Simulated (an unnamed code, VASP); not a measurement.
# Two plane-wave programs on C6N

```
C N
1.0
     4.92922    0.00000    0.00000
     0.61664    3.55866    0.00000
     0.00000    0.00000   23.49764
C N
12 2
Direct
  0.35643 0.14996 0.17023
  0.85643 0.14996 0.17023
  0.09894 0.20996 0.19913
  0.59894 0.20996 0.19913
  0.08411 0.32993 0.25690
  0.58411 0.32993 0.25690
  0.32667 0.38951 0.28503
  0.82667 0.38951 0.28503
  0.31052 0.51945 0.34521
  0.81052 0.51945 0.34521
  0.05322 0.57793 0.37015
  0.55322 0.57793 0.37015
  0.42822 0.57793 0.50208
  0.42822 0.57793 0.54889
```

Alike in both runs: task single point; functional PBE; dispersion D3(BJ); k mesh 6 × 8 × 1; occupations gaussian, width 0.05 eV; no spin polarisation.

```csv
,VASP,unnamed code
version,VASP 6.6.1,unnamed code
potentials or method,"VASP PAW PBE potentials, release 64 (C, N)","scalar-relativistic, plane waves, PAW"
plane-wave cutoff (eV),520,420
valence electrons in the cell,58,58
```

```tsv
	VASP	unnamed code	unnamed code less VASP
gap on the k mesh at the Fermi level (eV)	none	none	-
rms of the force components (eV/Å)	0.995	0.888	-0.1066
```

Atom by atom the forces differ by 0.392 eV/Å (rms over components). A gap of «none» marks a metal or a gap that the smearing closes.

Noted on VASP's run: the standard files for N, O and F lose accuracy on very short bonds.

Cost of the runs:

|  | VASP | unnamed code |
| --- | --- | --- |
| wall time | not given | 29 s |
| run on | 1 core | 1 thread |
| processor | virtual AMD Turin | Intel Xeon 6975P-C (Granite Rapids) |
| launch command | `mpirun -np 1 vasp_std > vasp.out` | `dft run input.yaml --threads 1 --pin off --max-ram 3072MiB --backend cpu --events-out ev --progress --plain --runs-dir out` |

Each time is that of a single run on a host shared with other jobs, which can slow it. A run may also have computed things that aren't shown. The unnamed code was a development build. These times show the scale of the cost.
